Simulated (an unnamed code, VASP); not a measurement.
**One calculation of Si3O, two programs**

The input INCAR:

```
  PREC = Accurate
  ENCUT = 600
  EDIFF = 1E-6
  ISMEAR = 0
  SIGMA = 0.1
  LREAL = F
  LASPH = T
  NELM = 100
  ALGO = Normal
  ISIF = 3
  LWAVE = F
  LCHARG = F
  GGA = PE
  IBRION = 2
  NSW = 100
  EDIFFG = -0.01
```

File KPOINTS:

```
Automatic mesh
0
Gamma
  12 12 10
```

Contents of POSCAR:

```
Si3O
1.0
    5.3414368932      0.0000000000      0.0000000000
   -2.6707184466      4.6258200422      0.0000000000
    0.0000000000      0.0000000000      4.2873272495
Si O
6 2
Direct
    0.8330000000      0.6660000000      0.2500000000
    0.1670000000      0.8330000000      0.7500000000
    0.3340000000      0.1670000000      0.2500000000
    0.1670000000      0.3340000000      0.7500000000
    0.8330000000      0.1670000000      0.2500000000
    0.6660000000      0.8330000000      0.7500000000
    0.3333333333      0.6666666667      0.2500000000
    0.6666666667      0.3333333333      0.7500000000
```

Input for the unnamed code:

```yaml
crystal:
  lattice:
    - [5.3414368932, 0.0, 0.0]
    - [-2.6707184466, 4.6258200422, 0.0]
    - [0.0, 0.0, 4.2873272495]
  atoms:
    - { symbol: Si, position: [0.833, 0.666, 0.25] }
    - { symbol: Si, position: [0.167, 0.833, 0.75] }
    - { symbol: Si, position: [0.334, 0.167, 0.25] }
    - { symbol: Si, position: [0.167, 0.334, 0.75] }
    - { symbol: Si, position: [0.833, 0.167, 0.25] }
    - { symbol: Si, position: [0.666, 0.833, 0.75] }
    - { symbol: O, position: [0.3333333333, 0.6666666667, 0.25] }
    - { symbol: O, position: [0.6666666667, 0.3333333333, 0.75] }
basis:
  ecutwfc: 420
kpoints:
  mp_grid: { grid: [12, 12, 10] }
hamiltonian:
  xc: pbe
scf:
  occupations: { method: gaussian, width: 0.1 }
output:
  forces: true
  stress: true
  eigenvalues: true
relax:
  adjacent_minimum: "off"
  f_tol: 0.01
  max_steps: 80
  cell: { stress_tol: 0.05 }
```

Alike in both runs: task relaxation of cell and atoms; functional PBE; k mesh 12 × 12 × 10; occupations gaussian, width 0.1 eV; no spin polarisation.

|  | VASP | unnamed code |
| --- | --- | --- |
| version | VASP 6.6.1 | unnamed code |
| potentials or method | VASP PAW PBE potentials, release 64 (Si, O) | scalar-relativistic, plane waves, PAW |
| plane-wave cutoff (eV) | 600 | 420 |
| valence electrons in the cell | 36 | 36 |

|  | VASP | unnamed code | unnamed code less VASP |
| --- | --- | --- | --- |
| gap on the k mesh at the Fermi level, each at its own relaxed structure (eV) | none | none | - |
| relaxed volume (Å³/atom) | 13.13 | 13.14 | +0.007 |
| relaxed length of the cell vector where the two differ most in proportion (Å) | 4.647 | 4.648 | +0.0009 |

A gap of «none» marks a metal or a gap that the smearing closes.

Cost of the runs:

|  | unnamed code | VASP |
| --- | --- | --- |
| wall time | 221 s | not given |
| run on | 1 thread | 1 core |
| processor | Intel Xeon Platinum 8375C (Ice Lake) | Intel Xeon 6975P-C (Granite Rapids) |
| launch command | `dft run input.yaml --threads 1 --pin off --max-ram 2560MiB --backend cpu --events-out ev --progress --plain --runs-dir out` | `mpirun -np 1 vasp_std > vasp.out` |

Each run was timed once on a shared host, so it is rough. The unnamed code's time covers its whole relaxation, of 13 steps. The unnamed code was a development build. These times show the scale of the cost.
